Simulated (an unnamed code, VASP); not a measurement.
Two plane-wave programs on BaZr2O5

The input INCAR:

```
  ALGO = Normal
  EDIFF = 1E-6
  EDIFFG = -0.08
  ENCUT = 600
  GGA = PE
  IBRION = 2
  ISIF = 3
  ISMEAR = 0
  LASPH = True
  LCHARG = False
  LREAL = False
  LWAVE = False
  NELM = 60
  NSW = 36
  PREC = Accurate
  SIGMA = 0.15
```

File KPOINTS:

```
k-points
0
Gamma
  3 3 2
```

File POSCAR:

```
BaZr2O5
1.0
    4.2694440000      0.0000000000      0.0000000000
    0.0000000000      4.2694440000      0.0000000000
    0.0000000000      0.0000000000      7.8356259400
Ba Zr O
1 2 5
Direct
    0.0000000000      0.0000000000      0.0000000000
    0.5000000000      0.5000000000      0.2351812600
    0.5000000000      0.5000000000      0.7648187400
    0.0000000000      0.5000000000      0.1559166400
    0.5000000000      0.0000000000      0.1559166400
    0.0000000000      0.5000000000      0.8440833600
    0.5000000000      0.0000000000      0.8440833600
    0.5000000000      0.5000000000      0.5000000000
```

Input for the unnamed code:

```yaml
crystal:
  lattice:
    - [4.269444, 0.0, 0.0]
    - [0.0, 4.269444, 0.0]
    - [0.0, 0.0, 7.83562594]
  atoms:
    - { symbol: Ba, position: [0.0, 0.0, 0.0] }
    - { symbol: Zr, position: [0.5, 0.5, 0.23518126] }
    - { symbol: Zr, position: [0.5, 0.5, 0.76481874] }
    - { symbol: O, position: [0.0, 0.5, 0.15591664] }
    - { symbol: O, position: [0.5, 0.0, 0.15591664] }
    - { symbol: O, position: [0.0, 0.5, 0.84408336] }
    - { symbol: O, position: [0.5, 0.0, 0.84408336] }
    - { symbol: O, position: [0.5, 0.5, 0.5] }
basis:
  ecutwfc: 420
kpoints:
  mp_grid: { grid: [3, 3, 2] }
hamiltonian:
  xc: pbe
scf:
  occupations: { method: gaussian, width: 0.15 }
  lower_state_search: "off"
output:
  forces: true
  stress: true
  eigenvalues: true
relax:
  adjacent_minimum: "off"
  f_tol: 0.08
  max_steps: 16
  cell: { stress_tol: 0.8 }
```

Alike in both runs: task relaxation of cell and atoms; functional PBE; k mesh 3 × 3 × 2; occupations gaussian, width 0.15 eV; no spin polarisation.

|  | VASP | unnamed code |
| --- | --- | --- |
| version | VASP 6.6.1 | unnamed code |
| potentials or method | VASP PAW PBE potentials, release 64 (Ba_sv, Zr_sv, O) | scalar-relativistic, plane waves, PAW |
| plane-wave cutoff (eV) | 600 | 420 |
| valence electrons in the cell | 64 | 64 |

```csv
,VASP,unnamed code,unnamed code less VASP
"gap on the k mesh at the Fermi level, each at its own relaxed structure (eV)",2.67,2.78,+0.114
relaxed volume (Å³/atom),17.88,17.70,-0.181
relaxed length of the cell vector where the two differ most in proportion (Å),9.008,8.931,-0.0777
```

The k mesh is coarse, so the values compare programs but aren't converged. Neither program's run includes spin-orbit coupling.

How long it took:

- unnamed code: 26 s of wall time on 1 thread of an Arm Neoverse V2, started by `dft run input.yaml --threads 1 --pin off --max-ram 2560MiB --backend cpu --events-out ev --progress --plain --runs-dir out`.

Each time is that of a single run on a host shared with other jobs, which can slow it. The unnamed code's time covers its whole relaxation, of 8 steps. The unnamed code was a development build.
